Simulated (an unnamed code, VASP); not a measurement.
**One calculation of GaSb, two programs**

POSCAR

```
GaSb
1.0
   -0.0152950000      3.0513525000      3.0513525000
    3.0513525000     -0.0152950000      3.0513525000
    3.0513525000      3.0513525000     -0.0152950000
Ga Sb
1 1
Direct
    0.0000000000      0.0000000000      0.0000000000
    0.2500000000      0.2500000000      0.2500000000
```

File INCAR.step1:

```
SYSTEM = GaSb
PREC = Accurate ; ENCUT = 520
ISMEAR = 0 ; SIGMA = 0.02
LREAL = .False. ; LASPH = .True.
NELM = 100 ; NBANDS = 16
GGA = PE ; ALGO = Normal
EDIFF = 1E-4 ; LWAVE = .True.
LCHARG = .False.
```

Contents of INCAR.step2:

```
SYSTEM = GaSb
PREC = Accurate ; ENCUT = 520
EDIFF = 1E-6 ; ISMEAR = 0
SIGMA = 0.02 ; LREAL = .False.
LASPH = .True. ; NELM = 100
ALGO = Normal ; ISIF = 2
LWAVE = .False. ; LCHARG = .False.
METAGGA = R2SCAN ; LMIXTAU = .True.
NBANDS = 16 ; ISTART = 1
```

File KPOINTS:

```
regular mesh
0
Gamma
  6 6 6
  0 0 0
```

Input for the unnamed code:

```yaml
crystal:
  lattice:
    - [-0.015295000000000001, 3.0513525, 3.0513525]
    - [3.0513525, -0.015295000000000001, 3.0513525]
    - [3.0513525, 3.0513525, -0.015295000000000001]
  atoms:
    - { symbol: Ga, position: [0.0, 0.0, 0.0] }
    - { symbol: Sb, position: [0.25, 0.25, 0.25] }
basis:
  ecutwfc: 530.0
kpoints:
  mp_grid:
    grid: [6, 6, 6]
hamiltonian:
  xc: r2scan
  pseudopotentials:
    kind: paw
scf:
  occupations:
    method: gaussian
    width: 0.02
output:
  stress: true
```

Alike in both runs: task single point; functional r2SCAN; k mesh 6 × 6 × 6; occupations gaussian, width 0.02 eV; no spin polarisation.

```csv
,VASP,unnamed code
version,VASP 6.6.1,unnamed code
potentials or method,"VASP PAW PBE potentials, release 64 (Ga_d, Sb), cutoff 520 eV","plane waves, PAW"
valence electrons in the cell,18,28
```

|  | VASP | unnamed code | unnamed code less VASP |
| --- | --- | --- | --- |
| pressure (GPa) | 0.5 | 0.4 | -0.10 |
| traceless stress, the component that is largest in VASP (GPa) | 0.30 | 0.30 | -0.002 |

VASP's potentials were made for PBE, not for r2SCAN. The functional is the same, so the differences come from potentials, cutoffs and numerics. VASP's potentials hold 18 valence electrons a cell and the unnamed code's 28, so a difference there can come from the potentials and not from the codes.

Neither program's run includes spin-orbit coupling.
